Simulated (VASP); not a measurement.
# W (I4_1/amd) in VASP: single point with PBE

Aim: the single point of W with PBE.

Program: VASP 6.6.1. These are calculated values, not measurements. Logs are shortened: lines on timing, memory, paths and dates and some standing lists are left out, and cuts for length are marked.

### Step 1. The cell of the first run

It takes space group I4_1/amd (No. 141, tetragonal). Conventional cell: a = 5.056 Å, b = 5.056 Å, c = 2.663 Å, α = 90.00°, β = 90.00°, γ = 90.00°. Within 3.4 Å of W (site symmetry -4m2) lie 10 W at 2.61 to 3.22 Å.

### Step 2. Single point, PBE

INCAR reads:

```
SYSTEM = W
  ALGO = Normal
  EDIFF = 1E-6
  ENCUT = 520
  GGA = PE
  ISIF = 2
  ISMEAR = -1
  LASPH = .TRUE.
  LCHARG = .FALSE.
  LREAL = .FALSE.
  LWAVE = .FALSE.
  NBANDS = 21
  NELM = 60
  PREC = Accurate
  SIGMA = 0.08
```

KPOINTS reads:

```
k-points
0
G
  16 16 16
  0 0 0
```

POSCAR reads:

```
W
1.0
   -2.5279740056      2.5279740056      1.3313793369
    2.5279740056     -2.5279740056      1.3313793369
    2.5279740056      2.5279740056     -1.3313793369
W
2
Direct
   -0.3750000000     -0.1250000000     -0.2500000000
    0.3750000000      0.1250000000      0.2500000000
```

Potentials or basis: VASP PAW PBE potentials, release 64 (W_sv).

Command:

```bash
$ cat potpaw_PBE.64/W_sv/POTCAR > POTCAR
$ mpirun -np 1 vasp_std > vasp.out
```

OUTCAR:

```text
SYSTEM = W
   EDIFF = 1E-6
   ENCUT = 520
   GGA = PE
   ISIF = 2
   ISMEAR = -1
   LASPH = .TRUE.
   LREAL = .FALSE.
   NELM = 60
   PREC = Accurate

 ion  position               nearest neighbor table
   1  0.625  0.875  0.750-   2 2.61   2 2.61   2 2.61   2 2.61   2 3.22   2 3.22   2 3.22   2 3.22

   2  0.375  0.125  0.250-   1 2.61   1 2.61   1 2.61   1 2.61   1 3.22   1 3.22   1 3.22   1 3.22

  LATTYP: Found a body centered tetragonal cell.
 ALAT       =     5.0559480112
 C/A-ratio  =     0.5266586341

  Lattice vectors:

 A1 = (  -2.5279740056,   2.5279740056,   1.3313793369)
 A2 = (   2.5279740056,  -2.5279740056,   1.3313793369)
 A3 = (   2.5279740056,   2.5279740056,  -1.3313793369)

Analysis of symmetry for initial positions (statically):
=====================================================================
 Subroutine PRICEL returns:
 Original cell was already a primitive cell.

 Routine SETGRP: Setting up the symmetry group for a
 body centered tetragonal supercell.

 Subroutine GETGRP returns: Found 16 space group operations
 (whereof  4 operations were pure point group operations)
 out of a pool of 16 trial point group operations.

The static configuration has the point symmetry C_2h.
 The point group associated with its full space group is D_4h.

Analysis of symmetry for dynamics (positions and initial velocities):
=====================================================================
 Subroutine PRICEL returns:
 Original cell was already a primitive cell.

 Routine SETGRP: Setting up the symmetry group for a
 body centered tetragonal supercell.

 Subroutine GETGRP returns: Found 16 space group operations
 (whereof  4 operations were pure point group operations)
 out of a pool of 16 trial point group operations.

The dynamic configuration has the point symmetry C_2h.
 The point group associated with its full space group is D_4h.

 Subroutine INISYM returns: Found 16 space group operations
 (whereof  4 operations are pure point group operations),
 and found     1 'primitive' translations

----------------------------------------------------------------------------------------

                                     Primitive cell

  volume of cell :      34.0335

  direct lattice vectors                    reciprocal lattice vectors
    -2.527974006  2.527974006  1.331379337     0.000000000  0.197786844  0.375550368
     2.527974006 -2.527974006  1.331379337     0.197786844  0.000000000  0.375550368
     2.527974006  2.527974006 -1.331379337     0.197786844  0.197786844  0.000000000

  length of vectors
     3.814954270  3.814954270  3.814954270     0.424449896  0.424449896  0.279712837

  position of ions in fractional coordinates (direct lattice)
     0.625000000  0.875000000  0.750000000
     0.375000000  0.125000000  0.250000000

  ion indices of the primitive-cell ions
   primitive index   ion index
                 1           1
                 2           2

----------------------------------------------------------------------------------------

 KPOINTS: k-points

Automatic generation of k-mesh.
 Grid dimensions read from file:
 generate k-points for:   16   16   16

 Generating k-lattice:

  Cartesian coordinates                     Fractional coordinates (reciprocal lattice)
     0.000000000  0.012361678  0.023471898     0.062500000  0.000000000  0.000000000
     0.012361678  0.000000000  0.023471898     0.000000000  0.062500000  0.000000000
     0.012361678  0.012361678  0.000000000     0.000000000  0.000000000  0.062500000

  Length of vectors
     0.026528119  0.026528119  0.017482052

  Shift w.r.t. Gamma in fractional coordinates (k-lattice)
     0.000000000  0.000000000  0.000000000

 Subroutine IBZKPT returns following result:
 ===========================================

 Found    349 irreducible k-points:

 Following reciprocal coordinates:
            Coordinates               Weight
  0.000000  0.000000  0.000000      1.000000
  0.062500  0.000000 -0.000000      8.000000
  0.125000  0.000000 -0.000000      8.000000
  0.187500  0.000000 -0.000000      8.000000
  0.250000  0.000000 -0.000000      8.000000
  0.312500  0.000000 -0.000000      8.000000
[... 16 lines left out ...]
 -0.125000  0.062500  0.000000     16.000000
 -0.062500  0.062500  0.000000      4.000000
 [... further k-points ...]
   k-points           NKPTS =    349   k-points in BZ     NKDIM =    349   number of bands    NBANDS=     21
   number of dos      NEDOS =    301   number of ions     NIONS =      2
   total plane-waves  NPLWV =  21952
   dimension x,y,z NGX =    28 NGY =   28 NGZ =   28
   dimension x,y,z NGXF=    56 NGYF=   56 NGZF=   56
   ions per type =               2
   NGX,Y,Z   is equivalent  to a cutoff of  12.20, 12.20, 12.20 a.u.
   NGXF,Y,Z  is equivalent  to a cutoff of  24.40, 24.40, 24.40 a.u.
 SYSTEM =  W
   PREC   = accura    normal or accurate (medium, high low for compatibility)
   ISTART =      0    job   : 0-new  1-cont  2-samecut
   ICHARG =      2    charge: 1-file 2-atom 10-const
   ISPIN  =      1    spin polarized calculation?
   LNONCOLLINEAR =      F non collinear calculations
   LSORBIT =      F    spin-orbit coupling
   LASPH  =      T    aspherical Exc in radial PAW
   ENCUT  =  520.0 eV  38.22 Ry    6.18 a.u.   7.09  7.09  7.09*2*pi/ulx,y,z
   NELM   =     60;   NELMIN=  2; NELMDL= -5     # of ELM steps
   EDIFF  = 0.1E-05   stopping-criterion for ELM
   LREAL  =      F    real-space projection
   EDIFFG = 0.1E-04   stopping-criterion for IOM
   NSW    =      0    number of steps for IOM
   IBRION =     -1    ionic relax: 0-MD 1-quasi-New 2-CG
   NFREE  =      0    steps in history (QN), initial steepest desc. (CG)
   ISIF   =      2    stress and relaxation
   ISYM   =      2    0-nonsym 1-usesym 2-fastsym
   POTIM  = 0.5000    time-step for ionic-motion
   TEBEG  =    0.0;   TEEND  =   0.0 temperature during run
   PSTRESS=    0.0 pullay stress
   NELECT =      28.0000    total number of electrons
   NUPDOWN=      -1.0000    fix difference up-down
   EMIN   =  10.00;   EMAX   =-10.00  energy-range for DOS
   EFERMI =   0.00;   METHOD = LEGACY
   ISMEAR =    -1;   SIGMA  =   0.08  broadening in eV -4-tet -1-fermi 0-gaus
   EFERMI_NEDOS =   21; number of points for ismear=-14 and -15
   IALGO  =     38    algorithm
   IMIX   =      4    mixing-type and parameters
     AMIX     =   0.40;   BMIX     =  1.00
     AMIX_MAG =   1.60;   BMIX_MAG =  1.00
  volume/ion in A,a.u.               =      17.02       114.83
  Fermi-wavevector in a.u.,A,eV,Ry     =   1.533999  2.898838 32.016603  2.353154
  Thomas-Fermi vector in A             =   2.640988
   LORBIT       =      0    0 simple, 1 ext, 2 COOP (PROOUT), +10 PAW based schemes
   GGA     = PE    functional components
   LHFCALC =     F    Hartree Fock is set to
   AEXX    =    0.0000 exact exchange contribution
   IVDW    =     0    specifies the selected vdW correction
   LEPSILON=     F    determine dielectric tensor
   LRPA    =     F    only Hartree local field effects (RPA)
 non-spin polarized calculation
  energy-cutoff  :      520.00
  volume of cell :       34.03
 maximum number of plane-waves:       936
   NGX = 15   NGY = 15   NGZ = 15

 number of electron      28.0000003 magnetization

 Free energy of the ion-electron system (eV)
  ---------------------------------------------------
  ext. energy  EPLUGINS =         0.00000000
  ---------------------------------------------------
  free energy    TOTEN  =       -23.63529748 eV

  energy without entropy =      -23.59588333  energy(sigma->0) =      -23.61559040

 E-fermi :  10.3568     XC(G=0): -13.1359

 val. band max:       10.3545233686   @ k =  -0.3125  -0.3750   0.1875
 cond. band min:      10.3605370277   @ k =  -0.2500  -0.4375   0.1875
 fundamental gap:      0.0060136591
 Fermi energy:        10.3567801547

 k-point     1 :       0.0000    0.0000    0.0000
  band No.  band energies     occupation
      1     -63.6267      2.00000
      2     -63.4047      2.00000
      3     -28.3711      2.00000
      4     -28.3711      2.00000
      5     -27.2140      2.00000
      6     -27.2140      2.00000
[... 13 lines left out ...]
     20      15.8867      0.00000
     21      17.1739      0.00000

 k-point     2 :       0.0625    0.0000   -0.0000
  band No.  band energies     occupation
      1     -63.6217      2.00000
      2     -63.4034      2.00000
      3     -28.3665      2.00000
      4     -28.3537      2.00000
      5     -27.2568      2.00000
      6     -27.2218      2.00000
[... 13 lines left out ...]
     20      16.4051      0.00000
     21      17.5590      0.00000

 k-point     3 :       0.1250    0.0000   -0.0000
  band No.  band energies     occupation
      1     -63.6073      2.00000
      2     -63.3996      2.00000
      3     -28.3533      2.00000
      4     -28.3042      2.00000
      5     -27.3852      2.00000
      6     -27.3541      2.00000
[... 13 lines left out ...]
     20      17.6348      0.00000
     21      18.4555      0.00000

 k-point     4 :       0.1875    0.0000   -0.0000
  band No.  band energies     occupation
      1     -63.5852      2.00000
      2     -63.3944      2.00000
      3     -28.3333      2.00000
      4     -28.2326      2.00000
      5     -27.5829      2.00000
      6     -27.5349      2.00000
[... 13 lines left out ...]
     20      19.0020      0.00000
     21      19.2565      0.00000

 k-point     5 :       0.2500    0.0000   -0.0000
  band No.  band energies     occupation
      1     -63.5584      2.00000
      2     -63.3889      2.00000
      3     -28.3094      2.00000
      4     -28.1635      2.00000
      5     -27.8100      2.00000
      6     -27.7224      2.00000
[... 13 lines left out ...]
     20      19.4059      0.00000
     21      20.0796      0.00000

 k-point     6 :       0.3125    0.0000   -0.0000
  band No.  band energies     occupation
      1     -63.5303      2.00000
      2     -63.3846      2.00000
      3     -28.2852      2.00000
      4     -28.1730      2.00000
      5     -28.0163      2.00000
      6     -27.8318      2.00000
[... 13 lines left out ...]
     20      19.0652      0.00000
     21      20.5001      0.00000

 k-point     7 :       0.3750    0.0000   -0.0000
  band No.  band energies     occupation
      1     -63.5050      2.00000
      2     -63.3824      2.00000
      3     -28.2981      2.00000
      4     -28.2643      2.00000
      5     -28.1749      2.00000
      6     -27.8011      2.00000
[... 13 lines left out ...]
     20      18.9148      0.00000
     21      20.3096      0.00000
[... 291 lines left out ...]
      1     -63.5501      2.00000
      2     -63.3971      2.00000
      3     -28.3123      2.00000
      4     -28.1046      2.00000
      5     -27.8361      2.00000
      6     -27.6962      2.00000
[... 13 lines left out ...]
     20      18.7223      0.00000
     21      20.1953      0.00000

 k-point    21 :      -0.2500    0.0625    0.0000
  band No.  band energies     occupation
      1     -63.5778      2.00000
      2     -63.4018      2.00000
      3     -28.3342      2.00000
      4     -28.1707      2.00000
      5     -27.6179      2.00000
      6     -27.5267      2.00000
[... 13 lines left out ...]
     20      18.2802      0.00000
     21      19.8265      0.00000

 k-point    22 :      -0.1875    0.0625    0.0000
  band No.  band energies     occupation
      1     -63.6012      2.00000
      2     -63.4056      2.00000
      3     -28.3515      2.00000
      4     -28.2549      2.00000
      5     -27.4319      2.00000
      6     -27.3516      2.00000
[... 13 lines left out ...]
     20      17.2180      0.00000
     21      19.1840      0.00000

 k-point    23 :      -0.1250    0.0625    0.0000
  band No.  band energies     occupation
      1     -63.6175      2.00000
      2     -63.4076      2.00000
      3     -28.3613      2.00000
      4     -28.3231      2.00000
      5     -27.3098      2.00000
      6     -27.2368      2.00000
[... 13 lines left out ...]
     20      16.0886      0.00000
     21      18.4333      0.00000

 k-point    24 :      -0.0625    0.0625    0.0000
  band No.  band energies     occupation
      1     -63.6246      2.00000
      2     -63.4069      2.00000
      3     -28.3623      2.00000
      4     -28.3618      2.00000
      5     -27.2504      2.00000
      6     -27.2278      2.00000
[... 13 lines left out ...]
     20      15.6629      0.00000
     21      17.8273      0.00000

 [... further k-points ...]

------------------------ aborting loop because EDIFF is reached ----------------------------------------

  FORCE on cell =-STRESS in cart. coord.  units (eV):
  Direction    XX          YY          ZZ          XY          YZ          ZX
  --------------------------------------------------------------------------------------
  -------------------------------------------------------------------------------------
  Total        1.9943401      1.9943401      1.9917416      0.0000000     -0.0000000      0.0000000
  in kB       93.8864244     93.8864244     93.7640966      0.0000000     -0.0000000      0.0000000
  external PRESSURE =      93.8456485 kB  Pullay stress =       0.0000000 kB

 VOLUME and BASIS-vectors are now :
 -----------------------------------------------------------------------------
  energy-cutoff  :      520.00
  volume of cell :       34.03
      direct lattice vectors                 reciprocal lattice vectors
    -2.527974006  2.527974006  1.331379337     0.000000000  0.197786844  0.375550368
     2.527974006 -2.527974006  1.331379337     0.197786844  0.000000000  0.375550368
     2.527974006  2.527974006 -1.331379337     0.197786844  0.197786844  0.000000000

 POSITION                                       TOTAL-FORCE (eV/Angst)
 -----------------------------------------------------------------------------------
      2.52797      1.26399      0.99853        -0.000000      0.000000     -0.000000
      0.00000      1.26399      0.33284         0.000000     -0.000000      0.000000
 -----------------------------------------------------------------------------------
    total drift:                                0.000000      0.000000     -0.000000

  FREE ENERGIE OF THE ION-ELECTRON SYSTEM (eV)
  ---------------------------------------------------
  free  energy   TOTEN  =       -23.6352974751 eV

  energy  without entropy=      -23.5958833270  energy(sigma->0) =      -23.61559040
```

It took 3.5 min on 1 thread of Intel Xeon Platinum 8259CL at 2.50GHz (Skylake/Cascade Lake), shared host; peak memory 0.31 GiB.

Results:

```yaml
Free_energy: -23.6353 eV
Pressure: 9.4 GPa
Band_gap_on_the_k_mesh: zero (bands 14 and 15 overlap by 3.34 eV)
```

Caveat: the cell stands under pressure; spin-orbit coupling is left out, which moves the levels of the heavy elements.
